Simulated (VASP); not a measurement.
# Sn2PbO3 (I4/mmm) in VASP: single point with PBE

Aim: the single point of Sn2PbO3 with PBE.

All numbers are computed with VASP 6.6.1; they aren't measurements. Logs are shortened: lines on timing, memory, paths and dates and some standing lists are left out, and cuts for length are marked.

**1. The cell of the first run**

Symmetry: I4/mmm, No. 139, tetragonal system. The conventional cell has a = 3.652 Å, b = 3.652 Å, c = 15.605 Å, α = 90.00°, β = 90.00°, γ = 90.00°. Sn (site symmetry 4mm) has 6 O at 2.34 to 2.66 Å within 3.1 Å. Within 3.4 Å of Pb (site symmetry 4/mmm) lie 6 O at 2.58 to 2.81 Å. O (site symmetry 4mm) has 5 Sn at 2.34 to 2.59 Å and 1 Pb at 2.81 Å within 3.1 Å. O (site symmetry 4/mmm) has 4 Pb at 2.58 Å and 2 Sn at 2.66 Å within 3.4 Å.

**2. Single point, PBE**

Input file INCAR:

```
SYSTEM = Sn2PbO3
  PREC = Accurate
  ENCUT = 600
  EDIFF = 1E-6
  ISMEAR = 0
  SIGMA = 0.15
  LREAL = .FALSE.
  LASPH = .TRUE.
  NELM = 120
  ALGO = Normal
  ISIF = 2
  LWAVE = .FALSE.
  LCHARG = .FALSE.
  GGA = PE
  NBANDS = 39
  GGA_COMPAT = .FALSE.
```

Input file KPOINTS:

```
Automatic mesh
0
G
  4 4 4
  0 0 0
```

Input file POSCAR:

```
Sn2PbO3
1.0
   -1.8260247757      1.8260247757      7.8026976543
    1.8260247757     -1.8260247757      7.8026976543
    1.8260247757      1.8260247757     -7.8026976543
Sn Pb O
2 1 3
Direct
    0.6701948260      0.6701948260      0.0000000000
    0.3298051740      0.3298051740      0.0000000000
    0.0000000000      0.0000000000      0.0000000000
    0.1799226833      0.1799226833      0.0000000000
    0.8200773167      0.8200773167      0.0000000000
    0.5000000000      0.5000000000      0.0000000000
```

Potentials or basis: VASP PAW PBE potentials, release 64 (Sn_d, Pb_d, O).

Started as:

```sh
$ cat potpaw_PBE.64/Sn_d/POTCAR potpaw_PBE.64/Pb_d/POTCAR potpaw_PBE.64/O/POTCAR > POTCAR
$ mpirun -np 1 vasp_std > vasp.out
```

OUTCAR:

```text
SYSTEM = Sn2PbO3
   PREC = Accurate
   ENCUT = 600
   EDIFF = 1E-6
   ISMEAR = 0
   LREAL = .FALSE.
   LASPH = .TRUE.
   NELM = 120
   ISIF = 2
   GGA = PE

 ion  position               nearest neighbor table
   1  0.670  0.670  0.000-   5 2.34   4 2.59   4 2.59   4 2.59   4 2.59   6 2.66   2 3.59   2 3.59
                             2 3.59   2 3.59   3 3.70   3 3.70   3 3.70   3 3.70
   2  0.330  0.330  0.000-   4 2.34   5 2.59   5 2.59   5 2.59   5 2.59   6 2.66   1 3.59   1 3.59
                             1 3.59   1 3.59   3 3.70   3 3.70   3 3.70   3 3.70
   3  0.000  0.000  0.000-   6 2.58   6 2.58   6 2.58   6 2.58   5 2.81   4 2.81   2 3.70   1 3.70
                             2 3.70   1 3.70   2 3.70   1 3.70   2 3.70   1 3.70
   4  0.180  0.180  0.000-   2 2.34   1 2.59   1 2.59   1 2.59   1 2.59   3 2.81
   5  0.820  0.820  0.000-   1 2.34   2 2.59   2 2.59   2 2.59   2 2.59   3 2.81
   6  0.500  0.500  0.000-   3 2.58   3 2.58   3 2.58   3 2.58   2 2.66   1 2.66

  LATTYP: Found a body centered tetragonal cell.
 ALAT       =     3.6520495514
 C/A-ratio  =     4.2730513617

  Lattice vectors:

 A1 = (  -1.8260247757,   1.8260247757,   7.8026976543)
 A2 = (   1.8260247757,  -1.8260247757,   7.8026976543)
 A3 = (   1.8260247757,   1.8260247757,  -7.8026976543)

Analysis of symmetry for initial positions (statically):
=====================================================================
 Subroutine PRICEL returns:
 Original cell was already a primitive cell.

 Routine SETGRP: Setting up the symmetry group for a
 body centered tetragonal supercell.

 Subroutine GETGRP returns: Found 16 space group operations
 (whereof 16 operations were pure point group operations)
 out of a pool of 16 trial point group operations.

The static configuration has the point symmetry D_4h.

Analysis of symmetry for dynamics (positions and initial velocities):
=====================================================================
 Subroutine PRICEL returns:
 Original cell was already a primitive cell.

 Routine SETGRP: Setting up the symmetry group for a
 body centered tetragonal supercell.

 Subroutine GETGRP returns: Found 16 space group operations
 (whereof 16 operations were pure point group operations)
 out of a pool of 16 trial point group operations.

The dynamic configuration has the point symmetry D_4h.

 Subroutine INISYM returns: Found 16 space group operations
 (whereof 16 operations are pure point group operations),
 and found     1 'primitive' translations

[... 92 lines left out ...]
   EDIFFG = 0.1E-04   stopping-criterion for IOM
   NSW    =      0    number of steps for IOM
   IBRION =     -1    ionic relax: 0-MD 1-quasi-New 2-CG
   NFREE  =      0    steps in history (QN), initial steepest desc. (CG)
   ISIF   =      2    stress and relaxation
   ISYM   =      2    0-nonsym 1-usesym 2-fastsym
   POTIM  = 0.5000    time-step for ionic-motion
   TEBEG  =    0.0;   TEEND  =   0.0 temperature during run
   PSTRESS=    0.0 pullay stress
   NELECT =      60.0000    total number of electrons
   NUPDOWN=      -1.0000    fix difference up-down
   EMIN   =  10.00;   EMAX   =-10.00  energy-range for DOS
   EFERMI =   0.00;   METHOD = LEGACY
   ISMEAR =     0;   SIGMA  =   0.15  broadening in eV -4-tet -1-fermi 0-gaus
   EFERMI_NEDOS =   21; number of points for ismear=-14 and -15
   IALGO  =     38    algorithm
   IMIX   =      4    mixing-type and parameters
     AMIX     =   0.40;   BMIX     =  1.00
     AMIX_MAG =   1.60;   BMIX_MAG =  1.00
  volume/ion in A,a.u.               =      17.34       117.05
  Fermi-wavevector in a.u.,A,eV,Ry     =   1.362550  2.574847 25.259806  1.856543
  Thomas-Fermi vector in A             =   2.489030
   LORBIT       =      0    0 simple, 1 ext, 2 COOP (PROOUT), +10 PAW based schemes
   GGA     = PE    functional components
   LHFCALC =     F    Hartree Fock is set to
   AEXX    =    0.0000 exact exchange contribution
   IVDW    =     0    specifies the selected vdW correction
   LEPSILON=     F    determine dielectric tensor
   LRPA    =     F    only Hartree local field effects (RPA)
 non-spin polarized calculation
 Gauss-broadening in eV      SIGMA  =   0.15
  energy-cutoff  :      600.00
  volume of cell :      104.07
 maximum number of plane-waves:      3511
 NGX is ok and might be reduce to    70

 number of electron      60.0000001 magnetization

 Free energy of the ion-electron system (eV)
  ---------------------------------------------------
  ext. energy  EPLUGINS =         0.00000000
  ---------------------------------------------------
  free energy    TOTEN  =       -31.41185371 eV

  energy without entropy =      -31.41181113  energy(sigma->0) =      -31.41183242

 E-fermi :   7.2238     XC(G=0): -10.6106

 val. band max:        6.8419420026   @ k =   0.5000   0.0000   0.0000
 cond. band min:       7.5881866372   @ k =  -0.2500   0.2500   0.2500
 fundamental gap:      0.7462446346
 Fermi energy:         7.2238308644

 k-point     1 :       0.0000    0.0000    0.0000
  band No.  band energies     occupation
      1     -14.4819      2.00000
      2     -14.4274      2.00000
      3     -14.4039      2.00000
      4     -14.3451      2.00000
      5     -14.3451      2.00000
      6     -14.3310      2.00000
[... 535 lines left out ...]
     38      13.0507      0.00000
     39      14.0756      0.00000

------------------------ aborting loop because EDIFF is reached ----------------------------------------

  FORCE on cell =-STRESS in cart. coord.  units (eV):
  Direction    XX          YY          ZZ          XY          YZ          ZX
  --------------------------------------------------------------------------------------
  -------------------------------------------------------------------------------------
  Total       -0.3098998     -0.3098998     -0.0225469      0.0000000      0.0000000      0.0000000
  in kB       -4.7710475     -4.7710475     -0.3471195      0.0000000      0.0000000      0.0000000
  external PRESSURE =      -3.2964048 kB  Pullay stress =       0.0000000 kB

 VOLUME and BASIS-vectors are now :
 -----------------------------------------------------------------------------
  energy-cutoff  :      600.00
  volume of cell :      104.07
      direct lattice vectors                 reciprocal lattice vectors
    -1.826024776  1.826024776  7.802697654     0.000000000  0.273818848  0.064080402
     1.826024776 -1.826024776  7.802697654     0.273818848  0.000000000  0.064080402
     1.826024776  1.826024776 -7.802697654     0.273818848  0.273818848  0.000000000

 POSITION                                       TOTAL-FORCE (eV/Angst)
 -----------------------------------------------------------------------------------
      0.00000      0.00000     10.45866        -0.000000     -0.000000     -0.044078
      0.00000      0.00000      5.14674         0.000000      0.000000      0.044078
      0.00000      0.00000      0.00000         0.000000      0.000000     -0.000000
      0.00000      0.00000      2.80776         0.000000      0.000000      0.012955
      0.00000      0.00000     12.79763        -0.000000     -0.000000     -0.012955
      0.00000      0.00000      7.80270         0.000000      0.000000     -0.000000
 -----------------------------------------------------------------------------------
    total drift:                               -0.000000     -0.000000      0.000000

  FREE ENERGIE OF THE ION-ELECTRON SYSTEM (eV)
  ---------------------------------------------------
  free  energy   TOTEN  =       -31.4118537060 eV

  energy  without entropy=      -31.4118111324  energy(sigma->0) =      -31.41183242
```

Wall time 4.4 min (1 thread of Intel Xeon (Emerald Rapids), shared host); peak memory 0.66 GiB.

What came out:

| Property | Result |
| --- | --- |
| Free energy | -31.4119 eV |
| Pressure | -0.3 GPa |
| Largest force | 0.044 eV/Å |
| Band gap on the k mesh | 0.75 eV |

Forces on the atoms (eV/Å):
```
Sn   0.000  0.000 -0.044
Sn   0.000  0.000  0.044
Pb   0.000  0.000  0.000
O    0.000  0.000  0.013
O    0.000  0.000 -0.013
O    0.000  0.000  0.000
```

Stress tensor (GPa, compression positive):
```
-0.48  0.00  0.00
 0.00 -0.48  0.00
 0.00  0.00 -0.03
```

Levels at points of the mesh, in eV from the valence-band top:
```tsv
k point	band 26	band 27	band 28	band 29	band 30	band 31	band 32	band 33	band 34	band 35
(0.00, 0.00, 0.00)	-3.20	-2.91	-2.68	-2.68	-1.33	2.44	3.64	5.86	5.90	5.90
(0.50, 0.00, 0.00)	-2.55	-2.00	-0.66	-0.14	0.00	0.77	0.91	1.54	3.73	4.59
(0.50, 0.50, 0.00)	-4.18	-3.73	-3.68	-1.96	-1.03	3.53	3.65	3.71	3.71	3.84
(0.50, 0.50, 0.50)	-2.96	-2.83	-2.83	-1.55	-1.53	3.44	4.56	5.14	5.69	6.04
```

Caveat: the k points lie up to 0.44 Å⁻¹ apart; spin-orbit coupling is left out, which moves the levels of the heavy elements.
